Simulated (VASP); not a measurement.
# LiAl32 (a cell with a defect) in VASP: single point with PBE+D3(BJ)

Aim: the single point of LiAl32 (a cell with a defect) with PBE+D3(BJ).

Program: VASP 6.6.1. These are calculated values, not measurements. Logs are shortened: lines on timing, memory, paths and dates and some standing lists are left out, and cuts for length are marked.

## (1) The cell of the first run

The cell holds a defect, 33 atoms: a = 8.100 Å, b = 8.100 Å, c = 8.100 Å, α = 90.00°, β = 90.00°, γ = 90.00°.

## (2) Single point, PBE+D3(BJ)

INCAR

```
PREC = Accurate ; ENCUT = 520
EDIFF = 1E-6 ; ISMEAR = 0
SIGMA = 0.05 ; LREAL = Auto
LASPH = True ; NELM = 60
ALGO = Normal ; ISIF = 2
LWAVE = False ; LCHARG = False
GGA = PE ; IVDW = 12
NBANDS = 72
```

KPOINTS

```
Automatic mesh
0
Gamma
  3 3 3
```

POSCAR

```
LiAl32
1.0
    8.1000000000      0.0000000000      0.0000000000
    0.0000000000      8.1000000000      0.0000000000
    0.0000000000      0.0000000000      8.1000000000
Al Li
32 1
Direct
    0.5008159259      0.0517070370     -0.0007838272
    0.7572972840      0.2560756790      0.0032491358
    0.7419803704      0.0005946914      0.2507441975
   -0.0063756790      0.0133177778      0.0030472840
    0.2370246914      0.2557696296      0.0030590123
    0.4996611111      0.4734433333      0.0003516049
    0.7745800000      0.7510165432      0.0006588889
    0.2550713580     -0.0052641975      0.2449207407
    0.4969413580      0.2557720988      0.2629806173
    0.7460141975      0.5037753086      0.2541327160
    0.4969513580      0.0133125926      0.5063585185
    0.7508023457      0.2516413580      0.5013988889
    0.7465430864      0.0045006173      0.7534501235
   -0.0067411111      0.4924103704      0.0032511111
    0.1955958025      0.7497903704     -0.0010934568
   -0.0010653086      0.2515191358      0.2558260494
    0.2503286420      0.5090262963      0.2496651852
    0.5011116049      0.7498041975      0.3043127160
   -0.0011123457      0.0060080247      0.5011274074
    0.2441795062      0.2515175309      0.5010787654
    0.4967502469      0.4924228395      0.5067130864
    0.7575791358      0.7532493827      0.5068444444
    0.2492858025      0.0005585185      0.7580545679
    0.4967507407      0.2560714815      0.7427030864
    0.7491480247      0.5006648148      0.7508465432
   -0.0062981481      0.7530679012      0.2631624691
   -0.0012558025      0.4992661728      0.5012632099
    0.2368479012      0.7530697531      0.5062782716
   -0.0013861728      0.2516360494      0.7492001235
    0.2458791358      0.5037916049      0.7539955556
    0.4993629630      0.7510071605      0.7253544444
   -0.0068683951      0.7532508642      0.7424088889
    0.4802730864      0.7664607407      0.0196181481
```

Potentials or basis: VASP PAW PBE potentials, release 64 (Al, Li_sv).

Launch:

```bash
cat potpaw_PBE.64/Al/POTCAR potpaw_PBE.64/Li_sv/POTCAR > POTCAR
mpirun -np 1 vasp_std > vasp.out
```

OUTCAR:

```text
PREC = Accurate
   ENCUT = 520
   EDIFF = 1E-6
   ISMEAR = 0
   LREAL = Auto
   LASPH = True
   NELM = 60
   ISIF = 2
   GGA = PE
   IVDW = 12
 IVDW          = 12

 ion  position               nearest neighbor table
   1  0.501  0.052  0.999-  33 2.32   2 2.66  24 2.66   9 2.70   5 2.70  13 2.84   8 2.85   3 2.85
                            23 2.85   7 3.29  31 3.29
   2  0.757  0.256  0.003-   1 2.66  14 2.71   6 2.73   4 2.74  16 2.83  29 2.84  25 2.85  10 2.86
                            13 2.87   3 2.88   9 2.98  24 2.98
   3  0.742  0.001  0.251-  18 2.85   1 2.85  26 2.86   4 2.86   9 2.87  11 2.87   7 2.87  12 2.87
                             2 2.88  22 2.89  19 2.91  16 2.91
   4  0.994  0.013  0.003-  15 2.69   2 2.74   7 2.77   5 2.78  16 2.81  29 2.82  13 2.85   3 2.86
                            23 2.87   8 2.89  26 2.98  32 2.98
   5  0.237  0.256  0.003-   1 2.70  14 2.75   6 2.76   4 2.78  16 2.81  29 2.82  30 2.85  17 2.87
                            23 2.87   8 2.89   9 2.98  24 2.98
   6  0.500  0.473  0.000-  33 2.38   2 2.73  24 2.73   9 2.76   5 2.76  25 2.87  17 2.87  10 2.88
                            30 2.88   7 3.16  31 3.16  18 3.33  15 3.33
   7  0.775  0.751  0.001-  33 2.39  32 2.74  14 2.74   4 2.77  26 2.77  25 2.87   3 2.87  13 2.88
                            10 2.88  31 3.15   6 3.16   1 3.29  18 3.31
   8  0.255  0.995  0.245-   1 2.85  18 2.85  15 2.85   5 2.89   9 2.89  28 2.89  26 2.89  11 2.89
                             4 2.89  19 2.94  16 2.94  20 2.94
   9  0.497  0.256  0.263-   1 2.70  21 2.75   6 2.76  11 2.78  20 2.81  12 2.82  10 2.85  17 2.87
[... 32 lines left out ...]
                            27 2.86   6 2.87  31 2.87   7 2.87
  26  0.994  0.753  0.263-  15 2.69  22 2.75   7 2.77  28 2.79  19 2.81  27 2.82  10 2.85   3 2.86
                            17 2.87   8 2.89   4 2.98  14 2.98
  27  0.999  0.499  0.501-  26 2.82  28 2.82  20 2.82  16 2.82  32 2.84  22 2.84  12 2.84  29 2.84
                            25 2.86  10 2.86  30 2.86  17 2.88
  28  0.237  0.753  0.506-  18 2.69  32 2.75  31 2.77  26 2.79  19 2.81  27 2.82  30 2.85  23 2.86
                            17 2.87   8 2.89  11 2.98  21 2.98
  29  0.999  0.252  0.749-   4 2.82   5 2.82  20 2.83  19 2.83  14 2.84  27 2.84   2 2.84  12 2.84
                            25 2.86  13 2.86  30 2.86  23 2.87
  30  0.246  0.504  0.754-  15 2.84  28 2.85   5 2.85  21 2.85  24 2.86  29 2.86  27 2.86   6 2.88
                            14 2.88  31 2.88  32 2.88  20 2.89
  31  0.499  0.751  0.725-  33 2.39  22 2.74  21 2.74  11 2.77  28 2.77  25 2.87  23 2.87  13 2.88
                            30 2.88   7 3.15   6 3.16   1 3.29  15 3.31
  32  0.993  0.753  0.742-  15 2.65  22 2.70   7 2.74  28 2.75  19 2.83  27 2.84  25 2.85  13 2.85
                            30 2.88  23 2.89   4 2.98  14 2.99
  33  0.480  0.766  0.020-  15 2.32  18 2.32   1 2.32   6 2.38  31 2.39   7 2.39

  LATTYP: Found a simple cubic cell.
 ALAT       =     8.1000000000

  Lattice vectors:

 A1 = (   8.1000000000,   0.0000000000,   0.0000000000)
 A2 = (   0.0000000000,   8.1000000000,   0.0000000000)
 A3 = (   0.0000000000,   0.0000000000,   8.1000000000)

Analysis of symmetry for initial positions (statically):
=====================================================================
 Subroutine PRICEL returns:
[... 193 lines left out ...]
     AMIX     =   0.40;   BMIX     =  1.00
     AMIX_MAG =   1.60;   BMIX_MAG =  1.00
  volume/ion in A,a.u.               =      16.10       108.68
  Fermi-wavevector in a.u.,A,eV,Ry     =   0.934978  1.766853 11.894002  0.874184
  Thomas-Fermi vector in A             =   2.061839
   LORBIT       =      0    0 simple, 1 ext, 2 COOP (PROOUT), +10 PAW based schemes
   GGA     = PE    functional components
   LHFCALC =     F    Hartree Fock is set to
   AEXX    =    0.0000 exact exchange contribution
   IVDW    =    12    specifies the selected vdW correction
   LEPSILON=     F    determine dielectric tensor
   LRPA    =     F    only Hartree local field effects (RPA)
 non-spin polarized calculation
 Gauss-broadening in eV      SIGMA  =   0.05
  energy-cutoff  :      520.00
  volume of cell :      531.44
 maximum number of plane-waves:     14358
   NGX = 31   NGY = 31   NGZ = 31

 number of electron      99.0000002 magnetization

 Free energy of the ion-electron system (eV)
  ---------------------------------------------------
  ext. energy  EPLUGINS =         0.00000000
  ---------------------------------------------------
  free energy    TOTEN  =      -120.49007210 eV

  energy without entropy =     -120.47680855  energy(sigma->0) =     -120.48344032

 E-fermi :   7.9438     XC(G=0): -10.2150

 val. band max:        7.9218921862   @ k =   0.3333   0.0000   0.0000
 cond. band min:       7.9694521274   @ k =   0.3333   0.0000   0.0000
 fundamental gap:      0.0475599412
 Fermi energy:         7.9437554318

 k-point     1 :       0.0000    0.0000    0.0000
  band No.  band energies     occupation
      1     -37.9631      2.00000
      2      -3.1324      2.00000
      3      -1.1217      2.00000
      4      -1.1205      2.00000
      5      -0.8469      2.00000
      6      -0.8469      2.00000
[... 885 lines left out ...]
     60       9.6998      0.00000
     61       9.8297      0.00000
 [bands above 61 left out]

------------------------ aborting loop because EDIFF is reached ----------------------------------------

 Edisp (eV)  -11.21952

 E8    (eV) :    -5.0114

  FORCE on cell =-STRESS in cart. coord.  units (eV):
  Direction    XX          YY          ZZ          XY          YZ          ZX
  --------------------------------------------------------------------------------------
  -------------------------------------------------------------------------------------
  Total      -2.09988    -2.00706    -2.09797     0.26290    -0.26062     0.33022
  in kB      -6.33068    -6.05085    -6.32491     0.79259    -0.78570     0.99553
  external pressure =       -6.24 kB  Pullay stress =        0.00 kB

 VOLUME and BASIS-vectors are now :
 -----------------------------------------------------------------------------
  energy-cutoff  :      520.00
  volume of cell :      531.44
      direct lattice vectors                 reciprocal lattice vectors
     8.100000000  0.000000000  0.000000000     0.123456790  0.000000000  0.000000000
     0.000000000  8.100000000  0.000000000     0.000000000  0.123456790  0.000000000
     0.000000000  0.000000000  8.100000000     0.000000000  0.000000000  0.123456790

 POSITION                                       TOTAL-FORCE (eV/Angst)
 -----------------------------------------------------------------------------------
      4.05661      0.41883      8.09365         0.003552      0.012109     -0.003929
      6.13411      2.07421      0.02632        -0.002452     -0.003151     -0.004432
      6.01004      0.00482      2.03103        -0.002241     -0.002320     -0.000578
      8.04836      0.10787      0.02468         0.001691      0.000753     -0.001368
      1.91990      2.07173      0.02478        -0.001398     -0.000331     -0.004324
      4.04725      3.83489      0.00285         0.000210     -0.008211     -0.000091
[... 25 lines left out ...]
      8.04437      6.10133      6.01351         0.003131     -0.005132      0.003665
      3.89021      6.20833      0.15891         0.002606     -0.005787     -0.001807
 -----------------------------------------------------------------------------------
    total drift:                                0.002232      0.003981      0.000315

  FREE ENERGIE OF THE ION-ELECTRON SYSTEM (eV)
  ---------------------------------------------------
  free  energy   TOTEN  =      -131.7095878511 eV

  energy  without entropy=     -131.6963242985  energy(sigma->0) =     -131.70295607
```

OSZICAR:

```text
N       E                     dE             d eps       ncg     rms          rms(c)
DAV:   1     0.168939984306E+03    0.16894E+03   -0.34850E+04  2016   0.112E+03
DAV:   2    -0.100139065203E+03   -0.26908E+03   -0.25133E+03  2336   0.163E+02
DAV:   3    -0.120174200109E+03   -0.20035E+02   -0.19342E+02  2760   0.346E+01
DAV:   4    -0.121526041800E+03   -0.13518E+01   -0.13340E+01  3104   0.741E+00
DAV:   5    -0.121543031661E+03   -0.16990E-01   -0.16983E-01  2528   0.976E-01    0.774E+00
DAV:   6    -0.120808981493E+03    0.73405E+00   -0.93459E-01  2416   0.243E+00    0.451E+00
DAV:   7    -0.120546002945E+03    0.26298E+00   -0.36145E-01  2496   0.149E+00    0.154E+00
DAV:   8    -0.120495049557E+03    0.50953E-01   -0.41042E-02  2536   0.573E-01    0.488E-01
DAV:   9    -0.120490745335E+03    0.43042E-02   -0.50754E-03  2352   0.183E-01    0.316E-01
DAV:  10    -0.120490112302E+03    0.63303E-03   -0.81360E-04  2408   0.760E-02    0.971E-02
DAV:  11    -0.120490076936E+03    0.35366E-04   -0.21431E-04  2584   0.332E-02    0.319E-02
DAV:  12    -0.120490073740E+03    0.31966E-05   -0.10190E-05  2440   0.938E-03    0.138E-02
DAV:  13    -0.120490072492E+03    0.12477E-05   -0.23797E-06  1960   0.408E-03    0.163E-03
DAV:  14    -0.120490072101E+03    0.39112E-06   -0.70687E-07  1496   0.190E-03
   1 F= -.13170959E+03 E0= -.13170296E+03  d E =-.132636E-01
```

Run time: 17 min. Hardware: 1 thread of Intel Xeon 8481C, shared host; peak memory 0.66 GiB.

Results:

```
Free energy                : -131.7096 eV
Largest force              : 0.013 eV/Å
Band gap on the k mesh     : zero (an odd number of electrons rules out a gap without spin polarisation)
Dispersion energy per atom : -0.340 eV
```

Forces on the atoms (eV/Å):
```
Al   0.004  0.012 -0.004
Al  -0.002 -0.003 -0.004
Al  -0.002 -0.002 -0.001
Al   0.002  0.001 -0.001
Al  -0.001  0.000 -0.004
Al   0.000 -0.008  0.000
Al   0.010  0.000 -0.002
Al  -0.008  0.002  0.008
Al   0.004  0.000  0.001
Al  -0.003  0.002 -0.002
Al   0.001  0.001 -0.002
Al   0.001  0.004  0.003
Al   0.001 -0.001 -0.001
Al   0.000  0.003 -0.005
Al  -0.008  0.001  0.000
Al   0.001 -0.001  0.001
Al   0.000  0.001  0.000
Al   0.000  0.000  0.008
Al  -0.001  0.001  0.000
Al  -0.001  0.000 -0.001
Al   0.005  0.003  0.000
Al  -0.004 -0.005 -0.003
Al   0.001 -0.003  0.002
Al   0.004 -0.003  0.002
Al  -0.004  0.004  0.004
Al   0.001 -0.001  0.002
Al  -0.005 -0.002  0.006
Al  -0.002 -0.001 -0.001
Al  -0.004  0.004 -0.002
Al   0.002  0.003  0.003
Al   0.001  0.000 -0.009
Al   0.003 -0.005  0.004
Li   0.003 -0.006 -0.002
```

Caveat: the cutoff is under 1.25 times the usual one of these potentials, so pressure, stress and relaxed cells hold a basis-set (Pulay) error.

The gap in the log of VASP goes by the Fermi energy; the results here count the filled bands.